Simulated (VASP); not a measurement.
A run of VASP 6.6.1 is set up as follows.

Contents of INCAR:

```
SYSTEM = Pb
ALGO     = Normal         ! electronic algorithm
EDIFF    = 1E-7           ! SCF threshold, eV
EDIFFG   = -0.002         ! ionic threshold
ENCUT    = 500            ! plane-wave cutoff, eV
GGA      = RE             ! functional
GGA_COMPAT= .False.      
IBRION   = 2              ! ionic algorithm
ISIF     = 3              ! what is computed and relaxed
ISMEAR   = 0              ! smearing method
IVDW     = 12             ! dispersion correction
LASPH    = .True.         ! aspherical terms in the spheres
LCHARG   = .False.        ! write CHGCAR
LREAL    = .False.        ! projectors in reciprocal space
LWAVE    = .False.        ! write WAVECAR
NELM     = 120            ! most SCF steps
NELMIN   = 4            
NSW      = 100            ! ionic steps
PREC     = Accurate       ! precision mode
SIGMA    = 0.1            ! smearing width, eV
```

File KPOINTS:

```
k-points
0
Gamma
  14 14 14
  0 0 0
```

The input POSCAR:

```
Pb
1.0
    0.0000000000      2.4650000000      2.4650000000
    2.4650000000      0.0000000000      2.4650000000
    2.4650000000      2.4650000000      0.0000000000
Pb
1
Direct
    0.0000000000      0.0000000000      0.0000000000
```

Potentials or basis: VASP PAW PBE potentials, release 64 (Pb_d).

Command:

```console
$ cat potpaw_PBE.64/Pb_d/POTCAR > POTCAR
$ mpirun -np 1 vasp_std > vasp.out
```

Problem. Estimate the space group after relaxing (to 0.1 Å).

Solution. Fm-3m (No. 225).

Problem. Estimate the relaxed cell.

Solution. a = 3.488 Å, b = 3.488 Å, c = 3.488 Å, α = 60.00°, β = 60.00°, γ = 60.00°.

Final structure:
```
Pb
1.0
     0.00000    2.46667    2.46667
     2.46667    0.00000    2.46667
     2.46667    2.46667    0.00000
Pb
1
Direct
  0.00000 0.00000 0.00000
```

Cost: the revPBE+D3(BJ) cell relaxation behind this took 1.7 min of wall time on one MPI rank of Intel Xeon 8481C. The host was shared, so the time is rough.
